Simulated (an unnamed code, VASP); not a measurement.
# One calculation of ZnS, two programs

```
CELL_PARAMETERS angstrom
5.40930 0.00000 0.00000
0.00000 -5.40930 0.00000
0.00000 0.00000 -5.40930
ATOMIC_POSITIONS crystal
Zn 0.00000 0.50000 0.50000
Zn 0.50000 0.00000 0.50000
Zn 0.50000 0.50000 0.00000
Zn 0.00000 0.00000 0.00000
S 0.75000 0.72536 0.75000
S 0.25000 0.25000 0.75000
S 0.25000 0.75000 0.25000
S 0.75000 0.25000 0.25000
```

Alike in both runs: task single point; functional LDA; k mesh 6 × 6 × 6; occupations gaussian, width 0.05 eV; no spin polarisation.

|  | VASP | unnamed code |
| --- | --- | --- |
| version | VASP 6.6.1 | unnamed code |
| potentials or method | VASP PAW LDA potentials, release 64 (Zn, S) | scalar-relativistic, plane waves, PAW |
| plane-wave cutoff (eV) | 520 | 420 |
| valence electrons in the cell | 72 | 72 |

```tsv
	VASP	unnamed code	unnamed code less VASP
gap on the k mesh at the Fermi level (eV)	1.84	1.81	-0.031
least direct gap on the mesh (eV)	1.84	1.81	-0.031
pressure (GPa)	-4.4	-4.6	-0.18
traceless stress, the component that is largest in VASP (GPa)	0.62	0.60	-0.013
rms of the force components (eV/Å)	0.264	0.262	-0.0022
```

LDA's correlation is that of Perdew and Zunger in VASP and of Perdew and Wang (1992) in the unnamed code. Atom by atom the forces differ by 0.002 eV/Å (rms over components).

Time and hardware:

|  | VASP | unnamed code |
| --- | --- | --- |
| wall time | not given | 17 s |
| run on | 1 core | 2 threads |
| processor | Intel Xeon 6975P-C (Granite Rapids) | Intel Xeon Platinum 8259CL (Skylake/Cascade Lake) |
| launch command | `mpirun -np 1 vasp_std > vasp.out` | `dft run input.yaml --threads 2 --pin off --max-ram 5120MiB --backend cpu --events-out ev --progress --plain --runs-dir out` |

Each time is that of a single run on a shared host, so it is rough. A time includes anything else that the run computed. The unnamed code was a development build. These times show the scale of the cost.
